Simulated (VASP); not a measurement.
# Tl2S (P-3m1) in VASP: single point with LDA

Aim: the single point of Tl2S with LDA.

Program: VASP 6.6.1. These are calculated values, not measurements. Logs are shortened: lines on timing, memory, paths and dates and some standing lists are left out, and cuts for length are marked.

### Step 1. The cell of the first run

Symmetry: P-3m1, No. 164, trigonal system. The conventional cell has a = 4.050 Å, b = 4.050 Å, c = 6.063 Å, α = 90.00°, β = 90.00°, γ = 120.00°. Tl (site symmetry 3m) has 3 S at 2.87 Å and 3 Tl at 3.60 Å within 3.8 Å. S (site symmetry -3m) has 6 Tl at 2.87 Å within 3.8 Å.

### Step 2. Single point, LDA

INCAR reads:

```
SYSTEM = Tl2S
ALGO     = Normal         ! electronic algorithm
EDIFF    = 1E-6           ! SCF threshold, eV
ENCUT    = 500            ! plane-wave cutoff, eV
GGA      = CA             ! functional
GGA_COMPAT= .False.      
ISIF     = 2              ! what is computed and relaxed
ISMEAR   = -1             ! smearing method
LASPH    = .True.         ! aspherical terms in the spheres
LCHARG   = .False.        ! write CHGCAR
LREAL    = .False.        ! projectors in reciprocal space
LWAVE    = .False.        ! write WAVECAR
NBANDS   = 23             ! bands
NELM     = 120            ! most SCF steps
PREC     = Accurate       ! precision mode
SIGMA    = 0.05           ! smearing width, eV
```

KPOINTS reads:

```
k-points
0
Gamma
  6 6 4
  0 0 0
```

POSCAR reads:

```
Tl2S
1.0
    4.0500000000      0.0000000000      0.0000000000
   -2.0250000000      3.5074028853      0.0000000000
    0.0000000000      0.0000000000      6.0633330000
Tl S
2 1
Direct
    0.3333333333      0.6666666667      0.7258000000
    0.6666666667      0.3333333333      0.2742000000
    0.0000000000      0.0000000000      0.0000000000
```

Potentials or basis: VASP PAW LDA potentials, release 64 (Tl_d, S).

Started as:

```bash
$ cat potpaw_LDA.64/Tl_d/POTCAR potpaw_LDA.64/S/POTCAR > POTCAR
$ mpirun -np 1 vasp_std > vasp.out
```

OUTCAR:

```text
SYSTEM = Tl2S
   EDIFF = 1E-6
   ENCUT = 500
   GGA = CA
   ISIF = 2
   ISMEAR = -1
   LASPH = .True.
   LREAL = .False.
   NELM = 120
   PREC = Accurate

 ion  position               nearest neighbor table
   1  0.333  0.667  0.726-   3 2.87   3 2.87   3 2.87   2 3.60   2 3.60   2 3.60   2 4.06   2 4.06
                             2 4.06
   2  0.667  0.333  0.274-   3 2.87   3 2.87   3 2.87   1 3.60   1 3.60   1 3.60   1 4.06   1 4.06
                             1 4.06
   3  0.000  0.000  0.000-   1 2.87   2 2.87   1 2.87   2 2.87   2 2.87   1 2.87

  LATTYP: Found a hexagonal cell.
 ALAT       =     4.0500000000
 C/A-ratio  =     1.4971192593

  Lattice vectors:

 A1 = (   4.0500000000,   0.0000000000,   0.0000000000)
 A2 = (  -2.0250000000,   3.5074028853,   0.0000000000)
 A3 = (   0.0000000000,   0.0000000000,   6.0633330000)

Analysis of symmetry for initial positions (statically):
=====================================================================
 Subroutine PRICEL returns:
 Original cell was already a primitive cell.

 Routine SETGRP: Setting up the symmetry group for a
 hexagonal supercell.

 Subroutine GETGRP returns: Found 12 space group operations
 (whereof 12 operations were pure point group operations)
 out of a pool of 24 trial point group operations.

The static configuration has the point symmetry D_3d.

Analysis of symmetry for dynamics (positions and initial velocities):
=====================================================================
 Subroutine PRICEL returns:
 Original cell was already a primitive cell.

 Routine SETGRP: Setting up the symmetry group for a
 hexagonal supercell.

 Subroutine GETGRP returns: Found 12 space group operations
 (whereof 12 operations were pure point group operations)
 out of a pool of 24 trial point group operations.

The dynamic configuration has the point symmetry D_3d.

 Subroutine INISYM returns: Found 12 space group operations
 (whereof 12 operations are pure point group operations),
 and found     1 'primitive' translations

----------------------------------------------------------------------------------------

                                     Primitive cell

  volume of cell :      86.1295

  direct lattice vectors                    reciprocal lattice vectors
     4.050000000  0.000000000  0.000000000     0.246913580  0.142555622  0.000000000
    -2.025000000  3.507402885  0.000000000     0.000000000  0.285111244  0.000000000
     0.000000000  0.000000000  6.063333000     0.000000000  0.000000000  0.164925792

  length of vectors
     4.050000000  4.050000000  6.063333000     0.285111244  0.285111244  0.164925792

  position of ions in fractional coordinates (direct lattice)
     0.333333333  0.666666667  0.725800000
     0.666666667  0.333333333  0.274200000
     0.000000000  0.000000000  0.000000000

  ion indices of the primitive-cell ions
   primitive index   ion index
                 1           1
                 2           2
                 3           3

----------------------------------------------------------------------------------------

 KPOINTS: k-points

Automatic generation of k-mesh.
 Grid dimensions read from file:
 generate k-points for:    6    6    4

 Generating k-lattice:

  Cartesian coordinates                     Fractional coordinates (reciprocal lattice)
     0.041152263  0.023759270  0.000000000     0.166666667  0.000000000  0.000000000
     0.000000000  0.047518541  0.000000000     0.000000000  0.166666667  0.000000000
     0.000000000  0.000000000  0.041231448     0.000000000  0.000000000  0.250000000

  Length of vectors
     0.047518541  0.047518541  0.041231448

  Shift w.r.t. Gamma in fractional coordinates (k-lattice)
     0.000000000  0.000000000  0.000000000

 Subroutine IBZKPT returns following result:
 ===========================================

 Found     24 irreducible k-points:

 Following reciprocal coordinates:
            Coordinates               Weight
  0.000000  0.000000  0.000000      1.000000
  0.166667  0.000000  0.000000      6.000000
  0.333333  0.000000  0.000000      6.000000
  0.500000  0.000000  0.000000      3.000000
  0.166667  0.166667  0.000000      6.000000
  0.333333  0.166667  0.000000     12.000000
[... 16 lines left out ...]
  0.333333  0.166667  0.500000     12.000000
  0.333333  0.333333  0.500000      2.000000
   k-points           NKPTS =     24   k-points in BZ     NKDIM =     24   number of bands    NBANDS=     23
   number of dos      NEDOS =    301   number of ions     NIONS =      3
   total plane-waves  NPLWV =  43200
   dimension x,y,z NGX =    30 NGY =   30 NGZ =   48
   dimension x,y,z NGXF=    60 NGYF=   60 NGZF=   96
   ions per type =               2   1
   NGX,Y,Z   is equivalent  to a cutoff of  12.31, 12.31, 13.16 a.u.
   NGXF,Y,Z  is equivalent  to a cutoff of  24.63, 24.63, 26.32 a.u.
 SYSTEM =  Tl2S
   PREC   = accura    normal or accurate (medium, high low for compatibility)
   ISTART =      0    job   : 0-new  1-cont  2-samecut
   ICHARG =      2    charge: 1-file 2-atom 10-const
   ISPIN  =      1    spin polarized calculation?
   LNONCOLLINEAR =      F non collinear calculations
   LSORBIT =      F    spin-orbit coupling
   LASPH  =      T    aspherical Exc in radial PAW
   ENCUT  =  500.0 eV  36.75 Ry    6.06 a.u.   7.38  7.38 11.05*2*pi/ulx,y,z
   NELM   =    120;   NELMIN=  2; NELMDL= -5     # of ELM steps
   EDIFF  = 0.1E-05   stopping-criterion for ELM
   LREAL  =      F    real-space projection
   EDIFFG = 0.1E-04   stopping-criterion for IOM
   NSW    =      0    number of steps for IOM
   IBRION =     -1    ionic relax: 0-MD 1-quasi-New 2-CG
   NFREE  =      0    steps in history (QN), initial steepest desc. (CG)
   ISIF   =      2    stress and relaxation
   ISYM   =      2    0-nonsym 1-usesym 2-fastsym
   POTIM  = 0.5000    time-step for ionic-motion
   TEBEG  =    0.0;   TEEND  =   0.0 temperature during run
   PSTRESS=    0.0 pullay stress
   NELECT =      32.0000    total number of electrons
   NUPDOWN=      -1.0000    fix difference up-down
   EMIN   =  10.00;   EMAX   =-10.00  energy-range for DOS
   EFERMI =   0.00;   METHOD = LEGACY
   ISMEAR =    -1;   SIGMA  =   0.05  broadening in eV -4-tet -1-fermi 0-gaus
   EFERMI_NEDOS =   21; number of points for ismear=-14 and -15
   IALGO  =     38    algorithm
   IMIX   =      4    mixing-type and parameters
     AMIX     =   0.40;   BMIX     =  1.00
     AMIX_MAG =   1.60;   BMIX_MAG =  1.00
  volume/ion in A,a.u.               =      28.71       193.74
  Fermi-wavevector in a.u.,A,eV,Ry     =   1.176903  2.224025 18.845449  1.385101
  Thomas-Fermi vector in A             =   2.313259
   LORBIT       =      0    0 simple, 1 ext, 2 COOP (PROOUT), +10 PAW based schemes
   GGA     = CA    functional components
   LHFCALC =     F    Hartree Fock is set to
   AEXX    =    0.0000 exact exchange contribution
   IVDW    =     0    specifies the selected vdW correction
   LEPSILON=     F    determine dielectric tensor
   LRPA    =     F    only Hartree local field effects (RPA)
 non-spin polarized calculation
  energy-cutoff  :      500.00
  volume of cell :       86.13
 maximum number of plane-waves:      2225
 NGX is ok and might be reduce to    30

 number of electron      31.9999995 magnetization

 Free energy of the ion-electron system (eV)
  ---------------------------------------------------
  ext. energy  EPLUGINS =         0.00000000
  ---------------------------------------------------
  free energy    TOTEN  =       -11.35569751 eV

  energy without entropy =      -11.35214993  energy(sigma->0) =      -11.35392372

 E-fermi :   4.7739     XC(G=0):  -9.7248

 val. band max:        4.7224973757   @ k =   0.1667   0.0000   0.0000
 cond. band min:       5.2910534441   @ k =   0.5000   0.0000   0.5000
 fundamental gap:      0.5685560684
 Fermi energy:         4.7739266284

 k-point     1 :       0.0000    0.0000    0.0000
  band No.  band energies     occupation
      1      -8.2912      2.00000
      2      -6.4415      2.00000
      3      -6.4353      2.00000
      4      -6.4353      2.00000
      5      -6.4114      2.00000
      6      -6.4114      2.00000
[... 15 lines left out ...]
     22      12.4851      0.00000
     23      12.8297      0.00000

 k-point     2 :       0.1667    0.0000    0.0000
  band No.  band energies     occupation
      1      -8.2050      2.00000
      2      -6.4522      2.00000
      3      -6.4509      2.00000
      4      -6.4294      2.00000
      5      -6.3916      2.00000
      6      -6.3621      2.00000
[... 15 lines left out ...]
     22      11.4469      0.00000
     23      12.2696      0.00000

 k-point     3 :       0.3333    0.0000    0.0000
  band No.  band energies     occupation
      1      -8.0712      2.00000
      2      -6.4871      2.00000
      3      -6.4609      2.00000
      4      -6.4355      2.00000
      5      -6.3350      2.00000
      6      -6.3034      2.00000
[... 15 lines left out ...]
     22      10.3172      0.00000
     23      11.3195      0.00000

 k-point     4 :       0.5000    0.0000    0.0000
  band No.  band energies     occupation
      1      -8.0269      2.00000
      2      -6.5063      2.00000
      3      -6.4757      2.00000
      4      -6.4464      2.00000
      5      -6.3025      2.00000
      6      -6.2738      2.00000
[... 15 lines left out ...]
     22      10.9977      0.00000
     23      11.3102      0.00000

 k-point     5 :       0.1667    0.1667    0.0000
  band No.  band energies     occupation
      1      -8.1002      2.00000
      2      -6.4854      2.00000
      3      -6.4266      2.00000
      4      -6.3938      2.00000
      5      -6.3863      2.00000
      6      -6.3410      2.00000
[... 434 lines left out ...]
 k-point    22 :       0.1667    0.1667    0.5000
  band No.  band energies     occupation
      1      -8.1037      2.00000
      2      -6.4466      2.00000
      3      -6.4163      2.00000
      4      -6.4035      2.00000
      5      -6.3971      2.00000
      6      -6.3417      2.00000
[... 15 lines left out ...]
     22      10.8883      0.00000
     23      12.9933      0.00000

 k-point    23 :       0.3333    0.1667    0.5000
  band No.  band energies     occupation
      1      -8.0292      2.00000
      2      -6.5007      2.00000
      3      -6.4307      2.00000
      4      -6.4142      2.00000
      5      -6.4011      2.00000
      6      -6.3126      2.00000
[... 15 lines left out ...]
     22      11.0781      0.00000
     23      12.5550      0.00000

 k-point    24 :       0.3333    0.3333    0.5000
  band No.  band energies     occupation
      1      -7.9930      2.00000
      2      -6.4795      2.00000
      3      -6.4795      2.00000
      4      -6.4626      2.00000
      5      -6.3418      2.00000
      6      -6.2990      2.00000
[... 15 lines left out ...]
     22       9.9601      0.00000
     23      13.4945      0.00000

------------------------ aborting loop because EDIFF is reached ----------------------------------------

  FORCE on cell =-STRESS in cart. coord.  units (eV):
  Direction    XX          YY          ZZ          XY          YZ          ZX
  --------------------------------------------------------------------------------------
  -------------------------------------------------------------------------------------
  Total       -0.3718797     -0.3718797     -0.8283908      0.0000000      0.0000000      0.0000000
  in kB       -6.9176885     -6.9176885    -15.4096848      0.0000000      0.0000000      0.0000000
  external PRESSURE =      -9.7483539 kB  Pullay stress =       0.0000000 kB

 VOLUME and BASIS-vectors are now :
 -----------------------------------------------------------------------------
  energy-cutoff  :      500.00
  volume of cell :       86.13
      direct lattice vectors                 reciprocal lattice vectors
     4.050000000  0.000000000  0.000000000     0.246913580  0.142555622  0.000000000
    -2.025000000  3.507402885  0.000000000     0.000000000  0.285111244  0.000000000
     0.000000000  0.000000000  6.063333000     0.000000000  0.000000000  0.164925792

 POSITION                                       TOTAL-FORCE (eV/Angst)
 -----------------------------------------------------------------------------------
     -0.00000      2.33827      4.40077         0.000000     -0.000000      0.030513
      2.02500      1.16913      1.66257        -0.000000      0.000000     -0.030513
      0.00000      0.00000      0.00000         0.000000      0.000000      0.000000
 -----------------------------------------------------------------------------------
    total drift:                                0.000000      0.000000     -0.000000

  FREE ENERGIE OF THE ION-ELECTRON SYSTEM (eV)
  ---------------------------------------------------
  free  energy   TOTEN  =       -11.3556975118 eV

  energy  without entropy=      -11.3521499287  energy(sigma->0) =      -11.35392372
```

Wall time 60 s (1 thread of Intel Xeon 8481C, shared host); peak memory 0.18 GiB.

Results:

- Free energy: -11.3557 eV
- Pressure: -1.0 GPa
- Largest force: 0.031 eV/Å
- Band gap on the k mesh: zero (bands 16 and 17 overlap by 1.00 eV)

Forces in eV/Å, atoms in the order of the input:
```
Tl   0.000  0.000  0.031
Tl   0.000  0.000 -0.031
S    0.000  0.000  0.000
```

Stress tensor (GPa, compression positive):
```
-0.69  0.00  0.00
 0.00 -0.69  0.00
 0.00  0.00 -1.54
```

Levels at points of the mesh, in eV from the Fermi level:
| k point | band 12 | band 13 | band 14 | band 15 | band 16 | band 17 | band 18 | band 19 | band 20 | band 21 |
| --- | --- | --- | --- | --- | --- | --- | --- | --- | --- | --- |
| (0.00, 0.00, 0.00) | -6.42 | -6.27 | -1.57 | -1.57 | 0.79 | 0.83 | 3.99 | 3.99 | 7.21 | 7.21 |
| (0.50, 0.00, 0.00) | -6.93 | -4.44 | -3.23 | -2.46 | -1.86 | -0.21 | 3.49 | 3.68 | 4.67 | 4.68 |
| (0.00, 0.00, 0.50) | -7.93 | -3.82 | -1.60 | -1.60 | -1.54 | 3.68 | 4.17 | 4.69 | 4.69 | 5.90 |
| (0.50, 0.00, 0.50) | -6.51 | -5.39 | -4.00 | -2.29 | -0.47 | 0.52 | 2.83 | 2.91 | 3.88 | 6.68 |

Caveat: spin-orbit coupling is left out, which moves the levels of the heavy elements.

The gap in the log of VASP goes by the Fermi energy; the results here count the filled bands.